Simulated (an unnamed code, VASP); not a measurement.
Two plane-wave programs on MgSe

```
Mg Se
1.0
     4.19800    0.00000    0.00000
     0.00000    4.19800    0.00000
     0.00000    0.00000    5.93686
Mg Se
2 2
Direct
  0.00000 0.00000 0.00000
  0.50000 0.50000 0.50000
  0.00000 0.50000 0.25000
  0.50000 0.00000 0.75000
```

Alike in both runs: task single point; functional PBEsol; k mesh 4 × 4 × 4; occupations gaussian, width 0.1 eV; no spin polarisation.

|  | VASP | unnamed code |
| --- | --- | --- |
| version | VASP 6.6.1 | unnamed code |
| potentials or method | VASP PAW PBE potentials, release 64 (Mg, Se), cutoff 600 eV | scalar-relativistic, plane waves, PAW |
| valence electrons in the cell | 16 | 52 |

|  | VASP | unnamed code | unnamed code less VASP |
| --- | --- | --- | --- |
| gap on the k mesh at the Fermi level (eV) | 2.52 | 2.52 | -0.003 |
| least direct gap on the mesh (eV) | 2.52 | 2.52 | -0.003 |

VASP's potentials were made for PBE, not for PBEsol, and the unnamed code warns of the same on its side. VASP's potentials hold 16 valence electrons a cell and the unnamed code's 52, so a difference there can come from the potentials and not from the codes.

Cost of the runs:

|  | VASP | unnamed code |
| --- | --- | --- |
| wall time | not given | 3.5 s |
| run on | 1 core | 4 threads |
| processor | Intel Xeon 6975P-C | Intel Xeon at 2.5 GHz (Skylake/Cascade Lake) |
| launch command | `mpirun -np 1 vasp_std > vasp.out` | `dft run input.yaml --threads 4 --pin off --max-ram 12288MiB --backend cpu --events-out ev --progress --plain --runs-dir out` |

Each run was timed once on a shared host, so it is rough. A run may also have computed things that aren't shown. The unnamed code was a development build.
